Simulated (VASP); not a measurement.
Set up this calculation in VASP 6.6.1, as the native input.

```
Task                   : single point
Functional             : PBE
Potentials or basis    : VASP PAW PBE potentials, release 64 (Yb)
Cutoff                 : 520 eV
k mesh                 : 7 × 7 × 7
Occupations            : fermi-dirac, width 0.05 eV
Spin                   : collinear spin, ferromagnetic start
Starting moments       : [1.0] μB
Dipole correction      : no
Further INCAR settings : ALGO = Normal; EDIFF = 1e-06; NBANDS = 22
```

The structure of Yb lies in POSCAR:

```
Yb
1.0
    0.0000000000      2.7156690000      2.7431000000
    2.7156690000      0.0000000000      2.7431000000
    2.7156690000      2.7156690000      0.0000000000
Yb
1
Direct
    0.0000000000      0.0000000000      0.0000000000
```

These files were run (other wordings do the same):

INCAR

```
PREC = Accurate
ENCUT = 520
EDIFF = 1E-6
ISMEAR = -1
SIGMA = 0.05
LREAL = F
LASPH = T
NELM = 150
ALGO = Normal
ISIF = 2
LWAVE = F
LCHARG = F
ISPIN = 2
MAGMOM = 1
LORBIT = 11
LMAXMIX = 6
GGA = PE
NBANDS = 22
```

KPOINTS

```
Automatic mesh
0
Gamma
  7 7 7
```

Potentials or basis: VASP PAW PBE potentials, release 64 (Yb).

Launch:

```console
$ cat potpaw_PBE.64/Yb/POTCAR > POTCAR
$ mpirun -np 1 vasp_std > vasp.out
```

It gave:

* Pressure: -2.7 GPa
* Band gap on the k mesh: zero (filled and empty bands overlap)
* Net moment: 0.00 μB per cell
* Valence electrons inside the program's atomic spheres: Yb 22.05

Caveat: spin-orbit coupling is left out, which moves the levels of the heavy elements.

It took 8.1 min on 1 thread of Intel(R) Xeon(R) 6975P-C (Granite Rapids), on a shared host, peak memory 0.24 GiB.
